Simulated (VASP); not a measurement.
Input of a VASP 6.6.1 run:

File INCAR:

```
SYSTEM = Al3N
ALGO = Normal ; EDIFF = 1E-7
EDIFFG = -0.08 ; ENCUT = 600
GGA = PE ; GGA_COMPAT = .False.
IBRION = 2 ; ISIF = 3
ISMEAR = 0 ; LASPH = .True.
LCHARG = .False. ; LREAL = .False.
LWAVE = .False. ; NELM = 120
NELMIN = 4 ; NSW = 36
PREC = Accurate ; SIGMA = 0.2
```

The input KPOINTS:

```
k-points
0
Gamma
  5 5 5
  0 0 0
```

POSCAR

```
Al3N
1.0
    3.8500000000      0.0000000000      0.0000000000
    0.0000000000      3.8500000000      0.0000000000
    0.0000000000      0.0000000000      3.8500000000
Al N
3 1
Direct
    0.5000000000      0.0000000000      0.0000000000
    0.0000000000      0.5000000000      0.0000000000
    0.0000000000      0.0000000000      0.5000000000
    0.0000000000      0.0000000000      0.0000000000
```

Potentials or basis: VASP PAW PBE potentials, release 64 (Al, N).

Launch:

```console
$ cat potpaw_PBE.64/Al/POTCAR potpaw_PBE.64/N/POTCAR > POTCAR
$ mpirun -np 1 vasp_std > vasp.out
```

**Question.** Estimate the space group after relaxing (to 0.1 Å).

**Answer.** Pm-3m (No. 221).

**Question.** Estimate the relaxed volume.

**Answer.** 16.07 Å³/atom.

**Question.** What does it give for the band gap on the k mesh?

**Answer.** Zero (bands 7 and 8 overlap by 0.41 eV).

**Question.** Predict the relaxed cell.

**Answer.** a = 4.006 Å, b = 4.006 Å, c = 4.006 Å, α = 90.00°, β = 90.00°, γ = 90.00°.

Final structure:
```cif
data_structure
_symmetry_space_group_name_H-M 'P 1'
_symmetry_Int_Tables_number 1
_cell_length_a 4.0061
_cell_length_b 4.0061
_cell_length_c 4.0061
_cell_angle_alpha 90.000
_cell_angle_beta 90.000
_cell_angle_gamma 90.000
_cell_volume 64.29
loop_
_atom_site_label
_atom_site_type_symbol
_atom_site_fract_x
_atom_site_fract_y
_atom_site_fract_z
_atom_site_occupancy
Al1 Al 0.50000 0.00000 0.00000 1
Al2 Al 0.00000 0.50000 0.00000 1
Al3 Al 0.00000 0.00000 0.50000 1
N1 N 0.00000 0.00000 0.00000 1
```

Caveat: semilocal functionals underestimate gaps, and a narrow one can read as zero.

Cost: the PBE cell relaxation behind this (4 atoms in its input) took 21 s (wall time) on one MPI rank of Intel Xeon 8481C. The host was shared, so the time is rough.
